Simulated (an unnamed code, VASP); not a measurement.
InGaAs2 in VASP and in the unnamed code

The input POSCAR:

```
InGaAs2
1.0
    4.0928824823      0.0000000000      0.0000000000
    0.0000000000      4.0928824823      0.0000000000
    0.0000000000      0.0000000000      6.3532782447
In Ga As
1 1 2
Direct
    0.0000000000      0.0000000000      0.5000000000
    0.5000000000      0.5000000000      0.0000000000
    0.5000000000      0.0000000000      0.7684750000
    0.0000000000      0.5000000000      0.2315250000
```

File INCAR.step1:

```
SYSTEM = InGaAs2
  PREC = Accurate
  ENCUT = 520
  ISMEAR = 0
  SIGMA = 0.03
  LREAL = .False.
  LASPH = .True.
  NELM = 100
  NBANDS = 26
  GGA = PE
  ALGO = Normal
  EDIFF = 1E-4
  LWAVE = .True.
  LCHARG = .False.
```

The input INCAR.step2:

```
SYSTEM = InGaAs2
  PREC = Accurate
  ENCUT = 520
  EDIFF = 1E-6
  ISMEAR = 0
  SIGMA = 0.03
  LREAL = .False.
  LASPH = .True.
  NELM = 100
  ALGO = Normal
  ISIF = 2
  LWAVE = .False.
  LCHARG = .False.
  METAGGA = R2SCAN
  LMIXTAU = .True.
  NBANDS = 26
  ISTART = 1
```

Contents of KPOINTS:

```
regular mesh
0
Gamma
  10 10 6
  0 0 0
```

Input for the unnamed code:

```yaml
crystal:
  lattice:
    - [4.0928824823, 0.0, 0.0]
    - [0.0, 4.0928824823, 0.0]
    - [0.0, 0.0, 6.3532782447]
  atoms:
    - { symbol: In, position: [0.0, 0.0, 0.5] }
    - { symbol: Ga, position: [0.5, 0.5, 0.0] }
    - { symbol: As, position: [0.5, 0.0, 0.768475] }
    - { symbol: As, position: [0.0, 0.5, 0.231525] }
basis:
  ecutwfc: 500
kpoints:
  mp_grid: { grid: [10, 10, 6] }
hamiltonian:
  xc: r2scan
scf:
  occupations: { method: gaussian, width: 0.03 }
output:
  forces: true
  stress: true
  eigenvalues: true
```

Alike in both runs: task single point; functional r2SCAN; k mesh 10 × 10 × 6; occupations gaussian, width 0.03 eV; no spin polarisation.

|  | VASP | unnamed code |
| --- | --- | --- |
| version | VASP 6.6.1 | unnamed code |
| potentials or method | VASP PAW PBE potentials, release 64 (In_d, Ga_d, As) | scalar-relativistic, plane waves, PAW |
| plane-wave cutoff (eV) | 520 | 500 |
| valence electrons in the cell | 36 | 56 |

VASP gave:

```
gap on the k mesh at the Fermi level (eV)                     : none
pressure (GPa)                                                : -2.5
traceless stress, the component that is largest in VASP (GPa) : -3.29
rms of the force components (eV/Å)                            : 0.022
```

Q: Which values does the unnamed code return?

A: gap on the k mesh at the Fermi level (eV): none; pressure (GPa): -2.5; traceless stress, the component that is largest in VASP (GPa): -3.26; rms of the force components (eV/Å): 0.024.

VASP's potentials were made for PBE, not for r2SCAN. Atom by atom the forces differ by 0.001 eV/Å (rms over components). A gap of «none» marks a metal or a gap that the smearing closes. VASP's potentials hold 36 valence electrons a cell and the unnamed code's 56, so a difference there can come from the potentials and not from the codes.

Cost of the runs:

- unnamed code: 58 s of wall time on 1 thread of an Arm Neoverse V1, started by `dft run input.yaml --threads 1 --pin off --max-ram 2560MiB --backend cpu --events-out ev --progress --plain --runs-dir out`.

Each time is that of a single run on a shared host, so it is rough. A time includes anything else that the run computed. The unnamed code was a development build. These times show the scale of the cost.
